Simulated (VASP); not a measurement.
Write the native input for VASP 6.6.1 that does the following.

```yaml
Task: single point
Functional: PBE
Dispersion: D3(BJ)
Potentials_or_basis: VASP PAW PBE potentials, release 64 (W_sv, S)
Cutoff: 400 eV
k_mesh: 9 × 9 × 1
Occupations: gaussian, width 0.05 eV
Spin: no spin polarisation
Dipole_correction: yes
Further_INCAR_settings: ALGO = Normal; EDIFF = 1e-06; NBANDS = 35; NELMDL = -8
```

The structure of WS2 lies in POSCAR:

```
WS2
1.0
    3.1595945778      0.0000000000      0.0000000000
   -1.5797972889      2.7362891701      0.0000000000
    0.0000000000      0.0000000000     23.8037625957
W S
2 4
Direct
    0.0000000000      0.0000000000      0.2552512707
    0.6666666667     -0.6666666667      0.5225149552
    0.3333333333      0.6666666667      0.3214567977
    0.3333333333      0.6666666667      0.1890457436
    1.0000000000      0.0000000000      0.5887204823
    1.0000000000      0.0000000000      0.4563094281
```

One way to write it, as run:

INCAR

```
SYSTEM = WS2
ALGO = Normal
DIPOL = 0.5 0.5 0.389
EDIFF = 1E-6
ENCUT = 400
GGA = PE
GGA_COMPAT = .FALSE.
IDIPOL = 3
ISIF = 2
ISMEAR = 0
IVDW = 12
LASPH = .TRUE.
LCHARG = .FALSE.
LDIPOL = .TRUE.
LREAL = .FALSE.
LWAVE = .FALSE.
NBANDS = 35
NELM = 120
NELMDL = -8
PREC = Accurate
SIGMA = 0.05
```

KPOINTS

```
k-points
0
G
  9 9 1
  0 0 0
```

Potentials or basis: VASP PAW PBE potentials, release 64 (W_sv, S).

Command:

```console
$ cat potpaw_PBE.64/W_sv/POTCAR potpaw_PBE.64/S/POTCAR > POTCAR
$ mpirun -np 1 vasp_std > vasp.out
```

It gave:

```yaml
Largest_force: 0.058 eV/Å
Band_gap_on_the_k_mesh: 1.64 eV, indirect (least direct gap 1.88 eV)
Dispersion_energy_per_atom: -0.360 eV
```

Caveat: spin-orbit coupling is left out, which moves the levels of the heavy elements.

Wall time 54 s on 1 thread of Intel(R) Xeon(R) Platinum 8559C (Emerald Rapids) (shared host), peak memory 0.31 GiB.
